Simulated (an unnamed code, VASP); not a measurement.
**SiO2: VASP beside the unnamed code**

File INCAR:

```
  PREC = Accurate
  ENCUT = 600
  EDIFF = 1E-7
  ISMEAR = -1
  SIGMA = 0.05
  LREAL = False
  LASPH = True
  NELM = 120
  ALGO = Normal
  ISIF = 3
  LWAVE = False
  LCHARG = False
  GGA = PE
  IVDW = 12
  IBRION = 2
  NSW = 60
  EDIFFG = -0.01
  GGA_COMPAT = False
  NELMIN = 4
```

File KPOINTS:

```
regular mesh
0
Gamma
  6 6 4
```

File POSCAR:

```
SiO2
1.0
    4.9820000000      0.0000000000      0.0000000000
    0.0000000000      4.9820000000      0.0000000000
    0.0000000000      0.0000000000      6.9630000000
Si O
4 8
Direct
    0.7989700000      0.2010300000      0.7500000000
    0.7010300000      0.7010300000      0.5000000000
    0.2010300000      0.7989700000      0.2500000000
    0.2989700000      0.2989700000      0.0000000000
    0.1034700000      0.2398900000      0.8218700000
    0.2601100000      0.6034700000      0.0718700000
    0.8965300000      0.7601100000      0.3218700000
    0.7398900000      0.3965300000      0.5718700000
    0.6034700000      0.2601100000      0.9281300000
    0.7601100000      0.8965300000      0.6781300000
    0.3965300000      0.7398900000      0.4281300000
    0.2398900000      0.1034700000      0.1781300000
```

input.yaml

```yaml
crystal:
  lattice:
    - [4.982, 0.0, 0.0]
    - [0.0, 4.982, 0.0]
    - [0.0, 0.0, 6.963]
  atoms:
    - { symbol: Si, position: [0.79897, 0.20103, 0.75] }
    - { symbol: Si, position: [0.70103, 0.70103, 0.5] }
    - { symbol: Si, position: [0.20103, 0.79897, 0.25] }
    - { symbol: Si, position: [0.29897, 0.29897, 0.0] }
    - { symbol: O, position: [0.10347, 0.23989, 0.82187] }
    - { symbol: O, position: [0.26011, 0.60347, 0.07187] }
    - { symbol: O, position: [0.89653, 0.76011, 0.32187] }
    - { symbol: O, position: [0.73989, 0.39653, 0.57187] }
    - { symbol: O, position: [0.60347, 0.26011, 0.92813] }
    - { symbol: O, position: [0.76011, 0.89653, 0.67813] }
    - { symbol: O, position: [0.39653, 0.73989, 0.42813] }
    - { symbol: O, position: [0.23989, 0.10347, 0.17813] }
hamiltonian:
  xc: pbe
  pseudopotentials: { kind: paw }
  dispersion: d3bj
kpoints:
  mp_grid: { grid: [6, 6, 4] }
scf:
  occupations: { method: fermi_dirac, width: 0.05 }
output:
  forces: true
  stress: true
  eigenvalues: true
relax:
  f_tol: 0.01
  max_steps: 40
  cell: { stress_tol: 0.05 }
```

Alike in both runs: task relaxation of cell and atoms; functional PBE; dispersion D3(BJ); k mesh 6 × 6 × 4; occupations fermi-dirac, width 0.05 eV; no spin polarisation.

```csv
,VASP,unnamed code
version,VASP 6.6.1,unnamed code
potentials or method,"VASP PAW PBE potentials, release 64 (Si, O)",unnamed-code PAW
plane-wave cutoff (eV),600,420
valence electrons in the cell,64,64
```

```csv
,VASP,unnamed code,unnamed code less VASP
"gap on the k mesh at the Fermi level, each at its own relaxed structure (eV)",5.66,5.65,-0.017
relaxed volume (Å³/atom),13.73,13.92,+0.194
relaxed length of the cell vector where the two differ most in proportion (Å),6.774,6.826,+0.0525
```

Noted on the unnamed code's run: the plane-wave basis is chosen anew once the cell has moved, so the energies of steps on either side of that aren't comparable.

Time and hardware:

- unnamed code: 63 s of wall time on 4 threads of an Arm Neoverse V1, started by `dft run input.yaml --threads 4 --pin off --max-ram 11264MiB --backend cpu --events-out ev --progress --plain --runs-dir out`.

Each time is that of a single run on a shared host, so it is rough. The unnamed code's time covers its whole relaxation, of 9 steps. The unnamed code was a development build.
